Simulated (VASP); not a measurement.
Input of a VASP 6.6.1 run:

Contents of POSCAR:

```
SiRu
1.0
    2.9701734135      0.0000000000      0.0000000000
    0.0000000000      2.9701734135      0.0000000000
    0.0000000000      0.0000000000      2.9701734135
Si Ru
1 1
Direct
    0.5000000000      0.5000000000      0.5000000000
    0.0000000000      0.0000000000      0.0000000000
```

Contents of INCAR.step1:

```
ALGO     = Normal         # electronic algorithm
EDIFF    = 1E-4           # SCF threshold, eV
ENCUT    = 520            # plane-wave cutoff, eV
GGA      = PE             # functional
ISMEAR   = 0              # smearing method
LASPH    = True           # aspherical terms in the spheres
LCHARG   = False          # write CHGCAR
LREAL    = False          # projectors in reciprocal space
LWAVE    = True           # write WAVECAR
NBANDS   = 16             # bands
NELM     = 100            # most SCF steps
PREC     = Accurate       # precision mode
SIGMA    = 0.1            # smearing width, eV
```

The input INCAR.step2:

```
ALGO     = Normal         # electronic algorithm
EDIFF    = 1E-6           # SCF threshold, eV
ENCUT    = 520            # plane-wave cutoff, eV
ISIF     = 2              # what is computed and relaxed
ISMEAR   = 0              # smearing method
ISTART   = 1            
LASPH    = True           # aspherical terms in the spheres
LCHARG   = False          # write CHGCAR
LMIXTAU  = True         
LREAL    = False          # projectors in reciprocal space
LWAVE    = False          # write WAVECAR
METAGGA  = R2SCAN         # meta-GGA
NBANDS   = 16             # bands
NELM     = 100            # most SCF steps
PREC     = Accurate       # precision mode
SIGMA    = 0.1            # smearing width, eV
```

KPOINTS

```
k-points
0
Gamma
  14 14 14
```

Potentials or basis: VASP PAW PBE potentials, release 64 (Si, Ru_pv).

Run with:

```console
$ cat potpaw_PBE.64/Si/POTCAR potpaw_PBE.64/Ru_pv/POTCAR > POTCAR
$ cp INCAR.step1 INCAR
$ mpirun -np 1 vasp_std > vasp.out
$ cp INCAR.step2 INCAR
$ mpirun -np 1 vasp_std > vasp.out
```

(1) What does it give for the pressure?

(2) Predict the band gap on the k mesh.

## Answers

(1) -13.6 GPa.

(2) zero (band 9 reaches 13.29 eV, above the bottom of band 10 at 12.30 eV).

Caveat: the PAW data sets were made with another functional, which shifts forces and pressure a little.

Cost: the r2SCAN single point behind this (2 atoms in its input) took 2.7 min of wall time on one MPI rank of AMD EPYC 7R43 (Zen 3). The host was shared with other jobs.
